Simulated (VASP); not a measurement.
# HfBr3F2 (P-4m2) in VASP: single point with PBE

Aim: the single point of HfBr3F2 with PBE.

Program: VASP 6.6.1. These are calculated values, not measurements. Logs are shortened: lines on timing, memory, paths and dates and some standing lists are left out, and cuts for length are marked.

## (1) The cell of the first run

Symmetry: P-4m2, No. 115, tetragonal system. Conventional cell: a = 4.251 Å, b = 4.251 Å, c = 7.224 Å, α = 90.00°, β = 90.00°, γ = 90.00°. Hf (site symmetry -4m2) has 4 F at 2.46 Å and 8 Br at 2.98 to 3.01 Å within 3.3 Å. Within 3.9 Å of Br (site symmetry 2mm) lie 2 Hf at 2.98 Å and 2 Br at 2.98 Å and 6 F at 3.12 to 3.88 Å. Within 3.3 Å of Br (site symmetry -4m2) lie 4 F at 2.46 Å and 4 Br at 2.98 Å and 4 Hf at 3.01 Å. F (site symmetry 2mm) has 2 Hf at 2.46 Å and 7 Br at 2.46 to 3.34 Å within 3.4 Å.

The cell was generated, and may not be a known phase.

## (2) Single point, PBE

The input, INCAR:

```
PREC = Accurate
ENCUT = 600
EDIFF = 1E-6
ISMEAR = 0
SIGMA = 0.2
LREAL = F
LASPH = T
NELM = 120
ALGO = Normal
ISIF = 2
LWAVE = F
LCHARG = F
GGA = PE
NBANDS = 32
GGA_COMPAT = F
```

The input, KPOINTS:

```
regular mesh
0
Gamma
  4 4 2
```

The input, POSCAR:

```
HfBr3F2
1.0
    4.2508073090      0.0000000000      0.0000000000
    0.0000000000      4.2508073090      0.0000000000
    0.0000000000      0.0000000000      7.2240432473
Hf Br F
1 3 2
Direct
    0.0000000000      0.0000000000      0.0000000000
    0.0000000000      0.5000000000      0.2900439653
    0.5000000000      0.0000000000      0.7099560347
    0.5000000000      0.5000000000      0.0000000000
    0.0000000000      0.5000000000      0.8278101889
    0.5000000000      0.0000000000      0.1721898111
```

Potentials or basis: VASP PAW PBE potentials, release 64 (Hf_pv, Br, F).

The run is started by

```console
> cat potpaw_PBE.64/Hf_pv/POTCAR potpaw_PBE.64/Br/POTCAR potpaw_PBE.64/F/POTCAR > POTCAR
> mpirun -np 1 vasp_std > vasp.out
```

OUTCAR:

```text
PREC = Accurate
   ENCUT = 600
   EDIFF = 1E-6
   ISMEAR = 0
   LREAL = F
   LASPH = T
   NELM = 120
   ISIF = 2
   GGA = PE

 ion  position               nearest neighbor table
   1  0.000  0.000  0.000-   5 2.46   6 2.46   5 2.46   6 2.46   2 2.98   2 2.98   3 2.98   3 2.98
                             4 3.01   4 3.01   4 3.01   4 3.01
   2  0.000  0.500  0.290-   1 2.98   1 2.98
   3  0.500  0.000  0.710-   1 2.98   1 2.98
   4  0.500  0.500  0.000-   1 3.01   1 3.01   1 3.01   1 3.01
   5  0.000  0.500  0.828-   1 2.46   1 2.46
   6  0.500  0.000  0.172-   1 2.46   1 2.46

  LATTYP: Found a simple tetragonal cell.
 ALAT       =     4.2508073090
 C/A-ratio  =     1.6994520622

  Lattice vectors:

 A1 = (   4.2508073090,   0.0000000000,   0.0000000000)
 A2 = (   0.0000000000,   4.2508073090,   0.0000000000)
 A3 = (   0.0000000000,   0.0000000000,   7.2240432473)

Analysis of symmetry for initial positions (statically):
=====================================================================
 Subroutine PRICEL returns:
 Original cell was already a primitive cell.

 Routine SETGRP: Setting up the symmetry group for a
 simple tetragonal supercell.

 Subroutine GETGRP returns: Found  8 space group operations
 (whereof  8 operations were pure point group operations)
 out of a pool of 16 trial point group operations.

The static configuration has the point symmetry D_2d.

Analysis of symmetry for dynamics (positions and initial velocities):
=====================================================================
 Subroutine PRICEL returns:
 Original cell was already a primitive cell.

 Routine SETGRP: Setting up the symmetry group for a
 simple tetragonal supercell.

 Subroutine GETGRP returns: Found  8 space group operations
 (whereof  8 operations were pure point group operations)
 out of a pool of 16 trial point group operations.

The dynamic configuration has the point symmetry D_2d.

 Subroutine INISYM returns: Found  8 space group operations
 (whereof  8 operations are pure point group operations),
 and found     1 'primitive' translations

----------------------------------------------------------------------------------------

                                     Primitive cell

  volume of cell :     130.5339

  direct lattice vectors                    reciprocal lattice vectors
     4.250807309  0.000000000  0.000000000     0.235249431  0.000000000  0.000000000
     0.000000000  4.250807309  0.000000000     0.000000000  0.235249431  0.000000000
     0.000000000  0.000000000  7.224043247     0.000000000  0.000000000  0.138426635

  length of vectors
[... 82 lines left out ...]
   NFREE  =      0    steps in history (QN), initial steepest desc. (CG)
   ISIF   =      2    stress and relaxation
   ISYM   =      2    0-nonsym 1-usesym 2-fastsym
   POTIM  = 0.5000    time-step for ionic-motion
   TEBEG  =    0.0;   TEEND  =   0.0 temperature during run
   PSTRESS=    0.0 pullay stress
   NELECT =      45.0000    total number of electrons
   NUPDOWN=      -1.0000    fix difference up-down
   EMIN   =  10.00;   EMAX   =-10.00  energy-range for DOS
   EFERMI =   0.00;   METHOD = LEGACY
   ISMEAR =     0;   SIGMA  =   0.20  broadening in eV -4-tet -1-fermi 0-gaus
   EFERMI_NEDOS =   21; number of points for ismear=-14 and -15
   IALGO  =     38    algorithm
   IMIX   =      4    mixing-type and parameters
     AMIX     =   0.40;   BMIX     =  1.00
     AMIX_MAG =   1.60;   BMIX_MAG =  1.00
  volume/ion in A,a.u.               =      21.76       146.81
  Fermi-wavevector in a.u.,A,eV,Ry     =   1.147901  2.169219 17.928095  1.317678
  Thomas-Fermi vector in A             =   2.284579
   LORBIT       =      0    0 simple, 1 ext, 2 COOP (PROOUT), +10 PAW based schemes
   GGA     = PE    functional components
   LHFCALC =     F    Hartree Fock is set to
   AEXX    =    0.0000 exact exchange contribution
   IVDW    =     0    specifies the selected vdW correction
   LEPSILON=     F    determine dielectric tensor
   LRPA    =     F    only Hartree local field effects (RPA)
 non-spin polarized calculation
 Gauss-broadening in eV      SIGMA  =   0.20
  energy-cutoff  :      600.00
  volume of cell :      130.53
 maximum number of plane-waves:      4381
 NGX is ok and might be reduce to    36

 number of electron      45.0000012 magnetization

 Free energy of the ion-electron system (eV)
  ---------------------------------------------------
  ext. energy  EPLUGINS =         0.00000000
  ---------------------------------------------------
  free energy    TOTEN  =       -25.28594872 eV

  energy without entropy =      -25.22554431  energy(sigma->0) =      -25.25574652

 E-fermi :   1.7809     XC(G=0):  -9.0428

 val. band max:        1.6513274334   @ k =   0.5000   0.0000   0.0000
 cond. band min:       1.8147520972   @ k =   0.2500   0.2500   0.5000
 fundamental gap:      0.1634246638
 Fermi energy:         1.7808824836

 k-point     1 :       0.0000    0.0000    0.0000
  band No.  band energies     occupation
      1     -31.0614      2.00000
      2     -31.0420      2.00000
      3     -31.0420      2.00000
      4     -20.8341      2.00000
      5     -20.6682      2.00000
      6     -13.9059      2.00000
[... 409 lines left out ...]
     31      10.4341      0.00000
     32      10.4341      0.00000

------------------------ aborting loop because EDIFF is reached ----------------------------------------

  FORCE on cell =-STRESS in cart. coord.  units (eV):
  Direction    XX          YY          ZZ          XY          YZ          ZX
  --------------------------------------------------------------------------------------
  -------------------------------------------------------------------------------------
  Total       -0.0477406     -0.0477406     -0.0388519      0.0000000      0.0000000     -0.0000000
  in kB       -0.5859699     -0.5859699     -0.4768692      0.0000000      0.0000000     -0.0000000
  external PRESSURE =      -0.5496030 kB  Pullay stress =       0.0000000 kB

 VOLUME and BASIS-vectors are now :
 -----------------------------------------------------------------------------
  energy-cutoff  :      600.00
  volume of cell :      130.53
      direct lattice vectors                 reciprocal lattice vectors
     4.250807309  0.000000000  0.000000000     0.235249431  0.000000000  0.000000000
     0.000000000  4.250807309  0.000000000     0.000000000  0.235249431  0.000000000
     0.000000000  0.000000000  7.224043247     0.000000000  0.000000000  0.138426635

 POSITION                                       TOTAL-FORCE (eV/Angst)
 -----------------------------------------------------------------------------------
      0.00000      0.00000      0.00000         0.000000     -0.000000      0.000000
      0.00000      2.12540      2.09529         0.000000     -0.000000      0.021925
      2.12540      0.00000      5.12875         0.000000     -0.000000     -0.021925
      2.12540      2.12540      0.00000         0.000000      0.000000      0.000000
      0.00000      2.12540      5.98014         0.000000     -0.000000      0.085366
      2.12540      0.00000      1.24391         0.000000      0.000000     -0.085366
 -----------------------------------------------------------------------------------
    total drift:                                0.000000      0.000000      0.000000

  FREE ENERGIE OF THE ION-ELECTRON SYSTEM (eV)
  ---------------------------------------------------
  free  energy   TOTEN  =       -25.2859487226 eV

  energy  without entropy=      -25.2255443129  energy(sigma->0) =      -25.25574652
```

It took 64 s on 1 thread of Intel Xeon 8481C, shared host; peak memory 0.29 GiB.

What came out:

- Free energy: -25.2859 eV
- Pressure: -0.1 GPa
- Largest force: 0.085 eV/Å
- Band gap on the k mesh: zero (an odd number of electrons rules out a gap without spin polarisation)

Forces in eV/Å, atoms in the order of the input:
```
Hf   0.000  0.000  0.000
Br   0.000  0.000  0.022
Br   0.000  0.000 -0.022
Br   0.000  0.000  0.000
F    0.000  0.000  0.085
F    0.000  0.000 -0.085
```

Caveat: the k points lie up to 0.43 Å⁻¹ apart, too coarse for converged energies and pressures of a metal; spin-orbit coupling is left out, which moves the levels of the heavy elements; this functional lacks dispersion, which binds layers or chains, so the pressure and a relaxed spacing across them are unreliable; an odd number of electrons without spin polarisation forces a metal; a magnetic or distorted state may lie lower.

The gap in the log of VASP goes by the Fermi energy; the results here count the filled bands.